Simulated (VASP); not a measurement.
# HfSiO4 (I4_1/amd) in VASP: single point with PBE+D3(BJ)

Aim: the single point of HfSiO4 with PBE+D3(BJ).

Everything below comes from runs of VASP 6.6.1. Logs are shortened: lines on timing, memory, paths and dates and some standing lists are left out, and cuts for length are marked.

**1. The cell of the first run**

The structure is tetragonal, space group I4_1/amd (No. 141). The conventional cell has a = 6.645 Å, b = 6.645 Å, c = 6.015 Å, α = 90.00°, β = 90.00°, γ = 90.00°. Hf (site symmetry -4m2) has 8 O at 2.14 to 2.28 Å within 2.8 Å. Si (site symmetry -4m2) has 4 O at 1.64 Å within 2.2 Å. Within 2.3 Å of O (site symmetry m) lie 1 Si at 1.64 Å and 2 Hf at 2.14 to 2.28 Å.

**2. Single point, PBE+D3(BJ)**

Input file INCAR:

```
SYSTEM = HfSiO4
  PREC = Accurate
  ENCUT = 600
  EDIFF = 1E-6
  ISMEAR = 1
  SIGMA = 0.02
  LREAL = .False.
  LASPH = .True.
  NELM = 120
  ALGO = Normal
  ISIF = 2
  LWAVE = .False.
  LCHARG = .False.
  GGA = PE
  IVDW = 12
  NBANDS = 50
  GGA_COMPAT = .False.
```

Input file KPOINTS:

```
Automatic mesh
0
Gamma
  6 6 6
  0 0 0
```

Input file POSCAR:

```
HfSiO4
1.0
   -3.3224525180      3.3224525180      3.0074739819
    3.3224525180     -3.3224525180      3.0074739819
    3.3224525180      3.3224525180     -3.0074739819
Hf Si O
2 2 8
Direct
    0.0000000000      0.0000000000      0.0000000000
    0.7500000000      0.2500000000      0.5000000000
    0.2500000000      0.7500000000      0.5000000000
    0.5000000000      0.5000000000      0.0000000000
    0.1347298301      0.3189388944      0.8157909357
    0.0689388944      0.7531479587      0.6842090643
    0.0689388944      0.3847298301      0.3157909357
    0.5031479587      0.3189388944      0.1842090643
    0.6810611056      0.4968520413      0.8157909357
    0.6152701699      0.9310611056      0.6842090643
    0.2468520413      0.9310611056      0.3157909357
    0.6810611056      0.8652701699      0.1842090643
```

Potentials or basis: VASP PAW PBE potentials, release 64 (Hf_pv, Si, O).

On the command line:

```
> cat potpaw_PBE.64/Hf_pv/POTCAR potpaw_PBE.64/Si/POTCAR potpaw_PBE.64/O/POTCAR > POTCAR
> mpirun -np 1 vasp_std > vasp.out
```

OUTCAR:

```text
SYSTEM = HfSiO4
   PREC = Accurate
   ENCUT = 600
   EDIFF = 1E-6
   ISMEAR = 1
   LREAL = .False.
   LASPH = .True.
   NELM = 120
   ISIF = 2
   GGA = PE
   IVDW = 12
 IVDW          = 12

 ion  position               nearest neighbor table
   1  0.000  0.000  0.000-   6 2.14   7 2.14  10 2.14  11 2.14   8 2.28   9 2.28  12 2.28   5 2.28
                             4 3.01   4 3.01   2 3.65   2 3.65   2 3.65   2 3.65
   2  0.750  0.250  0.500-   5 2.14   8 2.14   9 2.14  12 2.14   6 2.28  11 2.28   7 2.28  10 2.28
                             3 3.01   3 3.01   1 3.65   1 3.65   1 3.65   1 3.65
   3  0.250  0.750  0.500-   6 1.64   7 1.64  10 1.64  11 1.64   2 3.01   2 3.01
   4  0.500  0.500  0.000-   5 1.64   8 1.64   9 1.64  12 1.64   1 3.01   1 3.01
   5  0.135  0.319  0.816-   4 1.64   2 2.14   1 2.28
   6  0.069  0.753  0.684-   3 1.64   1 2.14   2 2.28
   7  0.069  0.385  0.316-   3 1.64   1 2.14   2 2.28
   8  0.503  0.319  0.184-   4 1.64   2 2.14   1 2.28
   9  0.681  0.497  0.816-   4 1.64   2 2.14   1 2.28
  10  0.615  0.931  0.684-   3 1.64   1 2.14   2 2.28
  11  0.247  0.931  0.316-   3 1.64   1 2.14   2 2.28
  12  0.681  0.865  0.184-   4 1.64   2 2.14   1 2.28

  LATTYP: Found a body centered tetragonal cell.
 ALAT       =     6.6449050360
 C/A-ratio  =     0.9051969789

  Lattice vectors:

 A1 = (  -3.3224525180,   3.3224525180,   3.0074739819)
 A2 = (   3.3224525180,  -3.3224525180,   3.0074739819)
 A3 = (   3.3224525180,   3.3224525180,  -3.0074739819)

Analysis of symmetry for initial positions (statically):
=====================================================================
 Subroutine PRICEL returns:
 Original cell was already a primitive cell.

 Routine SETGRP: Setting up the symmetry group for a
 body centered tetragonal supercell.

 Subroutine GETGRP returns: Found 16 space group operations
 (whereof  8 operations were pure point group operations)
 out of a pool of 16 trial point group operations.

The static configuration has the point symmetry D_2d.
 The point group associated with its full space group is D_4h.

Analysis of symmetry for dynamics (positions and initial velocities):
=====================================================================
 Subroutine PRICEL returns:
 Original cell was already a primitive cell.

 Routine SETGRP: Setting up the symmetry group for a
 body centered tetragonal supercell.

 Subroutine GETGRP returns: Found 16 space group operations
 (whereof  8 operations were pure point group operations)
 out of a pool of 16 trial point group operations.

The dynamic configuration has the point symmetry D_2d.
 The point group associated with its full space group is D_4h.

 Subroutine INISYM returns: Found 16 space group operations
 (whereof  8 operations are pure point group operations),
 and found     1 'primitive' translations

----------------------------------------------------------------------------------------

                                     Primitive cell

  volume of cell :     132.7943

  direct lattice vectors                    reciprocal lattice vectors
    -3.322452518  3.322452518  3.007473982     0.000000000  0.150491240  0.166252477
     3.322452518 -3.322452518  3.007473982     0.150491240  0.000000000  0.166252477
     3.322452518  3.322452518 -3.007473982     0.150491240  0.150491240  0.000000000

  length of vectors
     5.578734733  5.578734733  5.578734733     0.224248745  0.224248745  0.212826753

  position of ions in fractional coordinates (direct lattice)
     0.000000000  0.000000000  0.000000000
     0.750000000  0.250000000  0.500000000
     0.250000000  0.750000000  0.500000000
     0.500000000  0.500000000  0.000000000
     0.134729830  0.318938894  0.815790936
     0.068938894  0.753147959  0.684209064
     0.068938894  0.384729830  0.315790936
     0.503147959  0.318938894  0.184209064
     0.681061106  0.496852041  0.815790936
     0.615270170  0.931061106  0.684209064
     0.246852041  0.931061106  0.315790936
     0.681061106  0.865270170  0.184209064

  ion indices of the primitive-cell ions
   primitive index   ion index
                 1           1
                 2           2
                 3           3
                 4           4
                 5           5
                 6           6
                 7           7
                 8           8
                 9           9
                10          10
                11          11
                12          12

----------------------------------------------------------------------------------------

 KPOINTS: Automatic mesh

Automatic generation of k-mesh.
 Grid dimensions read from file:
 generate k-points for:    6    6    6

 Generating k-lattice:

  Cartesian coordinates                     Fractional coordinates (reciprocal lattice)
     0.000000000  0.025081873  0.027708746     0.166666667 -0.000000000  0.000000000
     0.025081873  0.000000000  0.027708746    -0.000000000  0.166666667  0.000000000
     0.025081873  0.025081873  0.000000000     0.000000000  0.000000000  0.166666667

  Length of vectors
     0.037374791  0.037374791  0.035471125

  Shift w.r.t. Gamma in fractional coordinates (k-lattice)
     0.000000000  0.000000000  0.000000000

 Subroutine IBZKPT returns following result:
 ===========================================

 Found     30 irreducible k-points:

 Following reciprocal coordinates:
            Coordinates               Weight
  0.000000  0.000000  0.000000      1.000000
  0.166667  0.000000 -0.000000      8.000000
  0.333333  0.000000  0.000000      8.000000
  0.500000  0.000000 -0.000000      4.000000
  0.166667  0.166667 -0.000000      8.000000
  0.333333  0.166667 -0.000000     16.000000
[... 16 lines left out ...]
 -0.333333 -0.333333  0.166667      8.000000
 -0.166667 -0.333333  0.166667      8.000000
 [... further k-points ...]
   k-points           NKPTS =     30   k-points in BZ     NKDIM =     30   number of bands    NBANDS=     50
   number of dos      NEDOS =    301   number of ions     NIONS =     12
   total plane-waves  NPLWV = 110592
   dimension x,y,z NGX =    48 NGY =   48 NGZ =   48
   dimension x,y,z NGXF=    96 NGYF=   96 NGZF=   96
   ions per type =               2   2   8
   NGX,Y,Z   is equivalent  to a cutoff of  14.30, 14.30, 14.30 a.u.
   NGXF,Y,Z  is equivalent  to a cutoff of  28.61, 28.61, 28.61 a.u.
 SYSTEM =  HfSiO4
   PREC   = accura    normal or accurate (medium, high low for compatibility)
   ISTART =      0    job   : 0-new  1-cont  2-samecut
   ICHARG =      2    charge: 1-file 2-atom 10-const
   ISPIN  =      1    spin polarized calculation?
   LNONCOLLINEAR =      F non collinear calculations
   LSORBIT =      F    spin-orbit coupling
   LASPH  =      T    aspherical Exc in radial PAW
   ENCUT  =  600.0 eV  44.10 Ry    6.64 a.u.  11.14 11.14 11.14*2*pi/ulx,y,z
   NELM   =    120;   NELMIN=  2; NELMDL= -5     # of ELM steps
   EDIFF  = 0.1E-05   stopping-criterion for ELM
   LREAL  =      F    real-space projection
[... 7 lines left out ...]
   TEBEG  =    0.0;   TEEND  =   0.0 temperature during run
   PSTRESS=    0.0 pullay stress
   NELECT =      76.0000    total number of electrons
   NUPDOWN=      -1.0000    fix difference up-down
   EMIN   =  10.00;   EMAX   =-10.00  energy-range for DOS
   EFERMI =   0.00;   METHOD = LEGACY
   ISMEAR =     1;   SIGMA  =   0.02  broadening in eV -4-tet -1-fermi 0-gaus
   EFERMI_NEDOS =   21; number of points for ismear=-14 and -15
   IALGO  =     38    algorithm
   IMIX   =      4    mixing-type and parameters
     AMIX     =   0.40;   BMIX     =  1.00
     AMIX_MAG =   1.60;   BMIX_MAG =  1.00
  volume/ion in A,a.u.               =      11.07        74.68
  Fermi-wavevector in a.u.,A,eV,Ry     =   1.359209  2.568532 25.136068  1.847449
  Thomas-Fermi vector in A             =   2.485976
   LORBIT       =      0    0 simple, 1 ext, 2 COOP (PROOUT), +10 PAW based schemes
   GGA     = PE    functional components
   LHFCALC =     F    Hartree Fock is set to
   AEXX    =    0.0000 exact exchange contribution
   IVDW    =    12    specifies the selected vdW correction
   LEPSILON=     F    determine dielectric tensor
   LRPA    =     F    only Hartree local field effects (RPA)
 non-spin polarized calculation
 Methfessel and Paxton  Order N= 1 SIGMA  =   0.02
  energy-cutoff  :      600.00
  volume of cell :      132.79
 maximum number of plane-waves:      4460
 NGX is ok and might be reduce to    48
   NGX = 23   NGY = 23   NGZ = 23

 number of electron      76.0000007 magnetization

 Free energy of the ion-electron system (eV)
  ---------------------------------------------------
  ext. energy  EPLUGINS =         0.00000000
  ---------------------------------------------------
  free energy    TOTEN  =      -108.68422639 eV

  energy without entropy =     -108.68422639  energy(sigma->0) =     -108.68422639

 E-fermi :   3.1485     XC(G=0): -10.9394

 val. band max:        3.0538186134   @ k =   0.0000   0.0000   0.0000
 cond. band min:       8.3258539170   @ k =   0.3333   0.3333   0.1667
 fundamental gap:      5.2720353036
 Fermi energy:         3.1484720072

 k-point     1 :       0.0000    0.0000    0.0000
  band No.  band energies     occupation
      1     -26.4105      2.00000
      2     -26.4105      2.00000
      3     -26.3503      2.00000
      4     -26.3413      2.00000
      5     -26.2556      2.00000
      6     -26.2556      2.00000
[... 42 lines left out ...]
     49      12.0400      0.00000
     50      12.6415      0.00000
[... 1217 lines left out ...]
     49      11.6107      0.00000
     50      12.5844      0.00000

 [... further k-points ...]

------------------------ aborting loop because EDIFF is reached ----------------------------------------

 Edisp (eV)   -2.42584

 E8    (eV) :    -0.9670

  FORCE on cell =-STRESS in cart. coord.  units (eV):
  Direction    XX          YY          ZZ          XY          YZ          ZX
  --------------------------------------------------------------------------------------
  -------------------------------------------------------------------------------------
  Total      -4.18200    -4.18200    -3.87669     0.00000     0.00000     0.00000
  in kB     -50.45630   -50.45630   -46.77270     0.00000     0.00000     0.00000
  external pressure =      -49.23 kB  Pullay stress =        0.00 kB

 VOLUME and BASIS-vectors are now :
 -----------------------------------------------------------------------------
  energy-cutoff  :      600.00
  volume of cell :      132.79
      direct lattice vectors                 reciprocal lattice vectors
    -3.322452518  3.322452518  3.007473982     0.000000000  0.150491240  0.166252477
     3.322452518 -3.322452518  3.007473982     0.150491240  0.000000000  0.166252477
     3.322452518  3.322452518 -3.007473982     0.150491240  0.150491240  0.000000000

 POSITION                                       TOTAL-FORCE (eV/Angst)
 -----------------------------------------------------------------------------------
      0.00000      0.00000      0.00000         0.000000      0.000000     -0.000000
      0.00000      3.32245      1.50374         0.000000      0.000000     -0.000000
      3.32245      0.00000      1.50374         0.000000      0.000000     -0.000000
      0.00000      0.00000      3.00747         0.000000      0.000000     -0.000000
      3.32245      2.09840     -1.08907         0.000000     -0.124881     -0.126725
      4.54650      0.00000      0.41466         0.124881      0.000000     -0.126725
      2.09840      0.00000      0.41466        -0.124881      0.000000     -0.126725
      0.00000      1.22405      1.91840         0.000000      0.124881     -0.126725
      2.09840      3.32245      1.08907        -0.124881     -0.000000      0.126725
      3.32245      1.22405      2.59281         0.000000      0.124881      0.126725
      3.32245     -1.22405      2.59281         0.000000     -0.124881      0.126725
      1.22405     -0.00000      4.09655         0.124881     -0.000000      0.126725
 -----------------------------------------------------------------------------------
    total drift:                                0.000000      0.000000     -0.000000

  FREE ENERGIE OF THE ION-ELECTRON SYSTEM (eV)
  ---------------------------------------------------
  free  energy   TOTEN  =      -111.1100639737 eV

  energy  without entropy=     -111.1100639737  energy(sigma->0) =     -111.11006397
```

It took 9 min on 1 thread of Oxide Virtual Turin-like, shared host; peak memory 0.41 GiB.

What came out:

```
Free energy                : -111.1101 eV
Pressure                   : -4.9 GPa
Largest force              : 0.178 eV/Å
Band gap on the k mesh     : 5.27 eV (least direct gap 5.60 eV)
Dispersion energy per atom : -0.202 eV
```

Forces in eV/Å, atoms in the order of the input:
```
Hf   0.000  0.000  0.000
Hf   0.000  0.000  0.000
Si   0.000  0.000  0.000
Si   0.000  0.000  0.000
O    0.000 -0.125 -0.127
O    0.125  0.000 -0.127
O   -0.125  0.000 -0.127
O    0.000  0.125 -0.127
O   -0.125  0.000  0.127
O    0.000  0.125  0.127
O    0.000 -0.125  0.127
O    0.125  0.000  0.127
```

Stress tensor (GPa, compression positive):
```
-5.05  0.00  0.00
 0.00 -5.05  0.00
 0.00  0.00 -4.68
```

Levels at points of the mesh, in eV from the valence-band top:
```
           k point  band 36  band 37  band 38  band 39  band 40  band 41
(0.00, 0.00, 0.00)    -0.60    -0.53     0.00     5.60     5.91     5.96
(0.50, 0.00, 0.00)    -0.80    -0.24    -0.22     5.51     5.66     6.39
(0.50, 0.50, 0.00)    -0.89    -0.58    -0.58     5.28     5.28     6.35
(0.50, 0.50, 0.50)    -1.07    -0.89    -0.89     6.06     6.06     6.38
```

Caveat: three body term missing; the cell stands under tension; spin-orbit coupling is left out, which moves the levels of the heavy elements.
